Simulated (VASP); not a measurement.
# In4Sb3As (P-43m) in VASP: notebook, part 2 of 2

VASP 6.6.1.

### 4 Single point, PBE

This run uses another cell than the first one, of 34.74 Å³/atom.

INCAR reads:

```
SYSTEM = In4Sb3As
PREC = Accurate ; ENCUT = 520
EDIFF = 1E-6 ; ISMEAR = 0
SIGMA = 0.2 ; LREAL = .False.
LASPH = .True. ; NELM = 80
ALGO = Normal ; ISIF = 2
LWAVE = .False. ; LCHARG = .True.
GGA = PE ; LELF = .True.
LVHAR = .True. ; NBANDS = 46
```

KPOINTS reads:

```
regular mesh
0
Gamma
  4 4 4
  0 0 0
```

POSCAR reads:

```
In4Sb3As
1.0
    6.5261802000      0.0000000000      0.0000000000
    0.0000000000      6.5261802000      0.0000000000
    0.0000000000      0.0000000000      6.5261802000
In Sb As
4 3 1
Direct
    0.2416650000      0.7583350000      0.2416650000
    0.2416650000      0.2416650000      0.7583350000
    0.7583350000      0.7583350000      0.7583350000
    0.7583350000      0.2416650000      0.2416650000
    0.0000000000      0.5000000000      0.5000000000
    0.5000000000      0.5000000000      0.0000000000
    0.5000000000      0.0000000000      0.5000000000
    0.0000000000      0.0000000000      0.0000000000
```

Potentials or basis: VASP PAW PBE potentials, release 64 (In_d, Sb, As).

The run is started by

```console
> cat potpaw_PBE.64/In_d/POTCAR potpaw_PBE.64/Sb/POTCAR potpaw_PBE.64/As/POTCAR > POTCAR
> mpirun -np 1 vasp_std > vasp.out
```

OUTCAR:

```text
SYSTEM = In4Sb3As
   PREC = Accurate
   ENCUT = 520
   EDIFF = 1E-6
   ISMEAR = 0
   LREAL = .False.
   LASPH = .True.
   NELM = 80
   ISIF = 2
   GGA = PE

 ion  position               nearest neighbor table
   1  0.242  0.758  0.242-   8 2.73   6 2.86   7 2.86   5 2.86
   2  0.242  0.242  0.758-   8 2.73   6 2.86   7 2.86   5 2.86
   3  0.758  0.758  0.758-   8 2.73   6 2.86   7 2.86   5 2.86
   4  0.758  0.242  0.242-   8 2.73   6 2.86   7 2.86   5 2.86
   5  0.000  0.500  0.500-   1 2.86   2 2.86   3 2.86   4 2.86
   6  0.500  0.500  0.000-   1 2.86   2 2.86   3 2.86   4 2.86
   7  0.500  0.000  0.500-   1 2.86   2 2.86   3 2.86   4 2.86
   8  0.000  0.000  0.000-   1 2.73   2 2.73   3 2.73   4 2.73

  LATTYP: Found a simple cubic cell.
 ALAT       =     6.5261802000

  Lattice vectors:

 A1 = (   6.5261802000,   0.0000000000,   0.0000000000)
 A2 = (   0.0000000000,   6.5261802000,   0.0000000000)
 A3 = (   0.0000000000,   0.0000000000,   6.5261802000)

Analysis of symmetry for initial positions (statically):
=====================================================================
 Subroutine PRICEL returns:
 Original cell was already a primitive cell.
[... 177 lines left out ...]
      1     -10.2494      2.00000
      2     -10.2250      2.00000
      3     -10.2250      2.00000
      4     -10.1565      2.00000
      5     -10.1565      2.00000
      6     -10.1565      2.00000
[... 479 lines left out ...]
     45       8.3130      0.00000
     46       8.3163      0.00000

------------------------ aborting loop because EDIFF is reached ----------------------------------------

  FORCE on cell =-STRESS in cart. coord.  units (eV):
  Direction    XX          YY          ZZ          XY          YZ          ZX
  --------------------------------------------------------------------------------------
  -------------------------------------------------------------------------------------
  Total       -0.0003705     -0.0003705     -0.0003705     -0.0000000     -0.0000000      0.0000000
  in kB       -0.0021357     -0.0021357     -0.0021357     -0.0000000     -0.0000000      0.0000000
  external PRESSURE =      -0.0021357 kB  Pullay stress =       0.0000000 kB

 VOLUME and BASIS-vectors are now :
 -----------------------------------------------------------------------------
  energy-cutoff  :      520.00
  volume of cell :      277.96
      direct lattice vectors                 reciprocal lattice vectors
     6.526180200  0.000000000  0.000000000     0.153228990  0.000000000  0.000000000
     0.000000000  6.526180200  0.000000000     0.000000000  0.153228990  0.000000000
     0.000000000  0.000000000  6.526180200     0.000000000  0.000000000  0.153228990

 POSITION                                       TOTAL-FORCE (eV/Angst)
 -----------------------------------------------------------------------------------
      1.57715      4.94903      1.57715        -0.005388      0.005388     -0.005388
      1.57715      1.57715      4.94903        -0.005388     -0.005388      0.005388
      4.94903      4.94903      4.94903         0.005388      0.005388      0.005388
      4.94903      1.57715      1.57715         0.005388     -0.005388     -0.005388
      0.00000      3.26309      3.26309        -0.000000      0.000000     -0.000000
      3.26309      3.26309      0.00000        -0.000000      0.000000     -0.000000
      3.26309      0.00000      3.26309        -0.000000      0.000000     -0.000000
      0.00000      0.00000      0.00000        -0.000000      0.000000     -0.000000
 -----------------------------------------------------------------------------------
    total drift:                               -0.000000     -0.000000      0.000000

  FREE ENERGIE OF THE ION-ELECTRON SYSTEM (eV)
  ---------------------------------------------------
  free  energy   TOTEN  =       -28.4503532718 eV

  energy  without entropy=      -28.4395453407  energy(sigma->0) =      -28.44494931
```

OSZICAR:

```text
N       E                     dE             d eps       ncg     rms          rms(c)
DAV:   1     0.648244774686E+03    0.64824E+03   -0.30700E+04   920   0.160E+03
DAV:   2     0.502604115718E+02   -0.59798E+03   -0.58382E+03   920   0.414E+02
DAV:   3    -0.247573422200E+02   -0.75018E+02   -0.73295E+02  1098   0.167E+02
DAV:   4    -0.288215530060E+02   -0.40642E+01   -0.40412E+01  1092   0.393E+01
DAV:   5    -0.289912745999E+02   -0.16972E+00   -0.16968E+00  1256   0.791E+00    0.795E+00
DAV:   6    -0.284782882911E+02    0.51299E+00   -0.98265E-01  1244   0.879E+00    0.452E+00
DAV:   7    -0.284480759494E+02    0.30212E-01   -0.55956E-01  1350   0.356E+00    0.122E+00
DAV:   8    -0.284471059008E+02    0.97005E-03   -0.64912E-02  1198   0.210E+00    0.558E-01
DAV:   9    -0.284490398984E+02   -0.19340E-02   -0.10756E-02  1170   0.793E-01    0.271E-01
DAV:  10    -0.284501055614E+02   -0.10657E-02   -0.19701E-03  1120   0.202E-01    0.128E-01
DAV:  11    -0.284503335258E+02   -0.22796E-03   -0.33368E-04  1070   0.105E-01    0.257E-02
DAV:  12    -0.284503423005E+02   -0.87746E-05   -0.79491E-05  1322   0.495E-02    0.281E-02
DAV:  13    -0.284503494522E+02   -0.71518E-05   -0.13209E-05   854   0.152E-02    0.119E-02
DAV:  14    -0.284503529403E+02   -0.34881E-05   -0.26122E-06   780   0.737E-03    0.657E-03
DAV:  15    -0.284503532718E+02   -0.33146E-06   -0.20246E-06   790   0.617E-03
   1 F= -.28450353E+02 E0= -.28444949E+02  d E =-.108079E-01
```

It took 87 s on 1 thread of Intel Xeon 6975P-C (Granite Rapids), shared host; peak memory 0.41 GiB.

What came out:

```yaml
Free_energy: -28.4504 eV
Pressure: 0.0 GPa
Largest_force: 0.009 eV/Å
Band_gap_on_the_k_mesh: zero (bands 36 and 37 overlap by 0.01 eV)
```

Forces in eV/Å, atoms in the order of the input:
```
In  -0.005  0.005 -0.005
In  -0.005 -0.005  0.005
In   0.005  0.005  0.005
In   0.005 -0.005 -0.005
Sb   0.000  0.000  0.000
Sb   0.000  0.000  0.000
Sb   0.000  0.000  0.000
As   0.000  0.000  0.000
```

Caveat: semilocal functionals underestimate gaps, and a narrow one can read as zero; spin-orbit coupling is left out, which moves the levels of the heavy elements.

### 5 The runs side by side

```csv
task,cell,k mesh,smearing,gap on the mesh (eV),pressure (GPa),largest force (eV/Å)
relaxation of the atoms,"atoms relaxed from a = 6.254 Å, 8 atoms, atomic positions A",6 × 6 × 6,gaussian 0.1 eV,none,6.8,0.01
single point,"a = 6.526 Å, 8 atoms, atomic positions B",4 × 4 × 4,gaussian 0.1 eV,none,0.0,0.01
single point,"a = 6.526 Å, 8 atoms, atomic positions B",4 × 4 × 4,gaussian 0.2 eV,none,0.0,0.01
```

Alike in all rows: level PBE; potentials or basis VASP PAW PBE potentials, release 64 (In_d, Sb, As); no spin polarisation; cutoff (eV) 520.

Caveats: semilocal functionals underestimate gaps, and a narrow one can read as zero; spin-orbit coupling is left out, which moves the levels of the heavy elements; the relaxation stopped at its first step, so nothing moved (at least some runs).

Total energies depend on the potentials used, so only differences within one code and one set of settings carry meaning.
